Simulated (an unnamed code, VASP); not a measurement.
## One calculation of C, two programs

INCAR

```
ALGO = Normal ; EDIFF = 1E-7
EDIFFG = -0.01 ; ENCUT = 600
GGA = PE ; IBRION = 2
ISIF = 3 ; ISMEAR = 0
LASPH = T ; LCHARG = F
LREAL = F ; LWAVE = F
NELM = 100 ; NSW = 100
PREC = Accurate ; SIGMA = 0.02
```

File KPOINTS:

```
k-points
0
Gamma
  14 14 14
```

File POSCAR:

```
C
1.0
    0.0000000000      2.1360350402      4.3088667325
    1.2332418407      0.0000000000      4.3088667325
    1.2332418407      2.1360350402      0.0000000000
C
2
Direct
    0.6666711110      0.3333288890      0.6666711110
    0.3333288890      0.6666711110      0.3333288890
```

Input for the unnamed code:

```yaml
crystal:
  lattice:
    - [0.0, 2.1360350402, 4.3088667325]
    - [1.2332418407, 0.0, 4.3088667325]
    - [1.2332418407, 2.1360350402, 0.0]
  atoms:
    - { symbol: C, position: [0.666671111, 0.333328889, 0.666671111] }
    - { symbol: C, position: [0.333328889, 0.666671111, 0.333328889] }
basis:
  ecutwfc: 420
kpoints:
  mp_grid: { grid: [14, 14, 14] }
hamiltonian:
  xc: pbe
scf:
  occupations: { method: gaussian, width: 0.02 }
output:
  forces: true
  stress: true
  eigenvalues: true
  write_density: true
  write_potential: true
  elf: true
  volumetric_format: npy
relax:
  adjacent_minimum: "off"
  f_tol: 0.01
  max_steps: 80
  cell: { stress_tol: 0.05 }
```

Alike in both runs: task relaxation of cell and atoms; functional PBE; k mesh 14 × 14 × 14; occupations gaussian, width 0.02 eV; no spin polarisation.

```csv
,VASP,unnamed code
version,VASP 6.6.1,unnamed code
potentials or method,"VASP PAW PBE potentials, release 64 (C)","scalar-relativistic, plane waves, PAW"
plane-wave cutoff (eV),600,420
valence electrons in the cell,8,8
```

|  | VASP | unnamed code | unnamed code less VASP |
| --- | --- | --- | --- |
| gap on the k mesh at the Fermi level, each at its own relaxed structure (eV) | 0.92 | 1.04 | +0.122 |
| relaxed volume (Å³/atom) | 10.57 | 11.35 | +0.780 |
| relaxed length of the cell vector where the two differ most in proportion (Å) | 4.197 | 4.482 | +0.2845 |

One of these differences is far larger than is usual between the two programs; its cause wasn't traced.

Time and hardware:

|  | unnamed code | VASP |
| --- | --- | --- |
| wall time | 15 s | not given |
| run on | 1 thread | 1 core |
| processor | Arm Neoverse V1 | AMD EPYC 9R45 (Zen 5) |
| launch command | `dft run input.yaml --threads 1 --pin off --max-ram 2560MiB --backend cpu --events-out ev --progress --plain --runs-dir out` | `mpirun -np 1 vasp_std > vasp.out` |

Each time is that of a single run on a host shared with other jobs, which can slow it. The unnamed code's time covers its whole relaxation, of 2 steps. The unnamed code was a development build. These times show the scale of the cost.
